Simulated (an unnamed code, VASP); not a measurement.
Zr5C2 in VASP and in the unnamed code

```
Zr C
1.0
     5.19949    0.00000    0.00000
    -2.59974    4.50289    0.00000
     0.00000    0.00000    5.57238
Zr C
5 2
Cartesian
  2.5997 0.0000 0.0000
  -1.2999 2.2514 0.0000
  1.2999 2.2514 0.0000
  0.0000 3.0019 2.7862
  2.5997 1.5010 2.7862
  0.0000 0.0000 3.9846
  0.0000 0.0000 1.5878
```

Alike in both runs: task single point; functional PBE; k mesh 6 × 6 × 4; occupations gaussian, width 0.1 eV; no spin polarisation.

```csv
,VASP,unnamed code
version,VASP 6.6.1,unnamed code
potentials or method,"VASP PAW PBE potentials, release 64 (Zr_sv, C)","scalar-relativistic, plane waves, PAW"
plane-wave cutoff (eV),520,420
valence electrons in the cell,68,68
```

|  | VASP | unnamed code | unnamed code less VASP |
| --- | --- | --- | --- |
| gap on the k mesh at the Fermi level (eV) | none | none | - |
| pressure (GPa) | -1.0 | -1.1 | -0.13 |
| traceless stress, the component that is largest in VASP (GPa) | -6.64 | -6.53 | +0.113 |
| rms of the force components (eV/Å) | 0.092 | 0.092 | +0.0003 |

Atom by atom the forces differ by 0.000 eV/Å (rms over components). A gap of «none» marks a metal or a gap that the smearing closes.

How long it took:

- unnamed code: 4.2 s of wall time on 1 thread of an AMD EPYC 7R43 (Zen 3), started by `dft run input.yaml --threads 1 --pin off --max-ram 2560MiB --backend cpu --events-out ev --progress --plain --runs-dir out`.

Each run was timed once on a shared host, so it is rough. A time includes anything else that the run computed. The unnamed code was a development build.
